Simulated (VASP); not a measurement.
TiNiH2, 8 atoms in the cell. Symmetry: P2/m, No. 10, monoclinic system. Conventional cell: a = 4.720 Å, b = 2.849 Å, c = 4.731 Å, α = 90.00°, β = 97.05°, γ = 90.00°. H (site symmetry 2/m) has 2 Ni at 1.65 Å and 4 Ti at 2.13 Å within 2.2 Å. H (site symmetry 2/m) has 2 Ni at 1.77 Å and 4 Ti at 2.16 Å and 4 H at 2.36 to 2.37 Å within 2.4 Å. Within 2.5 Å of H (site symmetry 2/m) lie 2 Ti at 1.92 Å and 4 Ni at 1.98 Å. H (site symmetry 2/m) has 2 Ni at 1.91 Å and 4 Ti at 2.11 Å and 2 H at 2.36 Å within 2.5 Å. Ti (site symmetry m) has 7 H at 1.92 to 2.16 Å within 2.5 Å. Ni (site symmetry m) has 5 H at 1.65 to 1.98 Å within 2.2 Å. 

```yaml
Program: VASP 6.6.1
Task: single point
Functional: PBE
Potentials_or_basis: VASP PAW PBE potentials, release 64 (H, Ti_sv, Ni)
Cutoff: 600 eV
k_mesh: 4 × 4 × 6, shifted
Occupations: gaussian, width 0.236 eV
Spin: no spin polarisation
Dipole_correction: no
Further_INCAR_settings: ALGO = Normal; EDIFF = 1e-06; NBANDS = 34
```

Potentials or basis: VASP PAW PBE potentials, release 64 (H, Ti_sv, Ni).

Run with:

```bash
$ cat potpaw_PBE.64/H/POTCAR potpaw_PBE.64/Ti_sv/POTCAR potpaw_PBE.64/Ni/POTCAR > POTCAR
$ mpirun -np 1 vasp_std > vasp.out
```

Hardware: 1 thread of Intel(R) Xeon(R) Platinum 8375C CPU @ 2.90GHz (Ice Lake) (shared host).

Q: Estimate the wall time of this run.

A: Wall time 55 s on 1 thread of Intel(R) Xeon(R) Platinum 8375C CPU @ 2.90GHz (Ice Lake), with other jobs on the host, peak memory 0.22 GiB. Counts: scf iterations 15, k points 24.
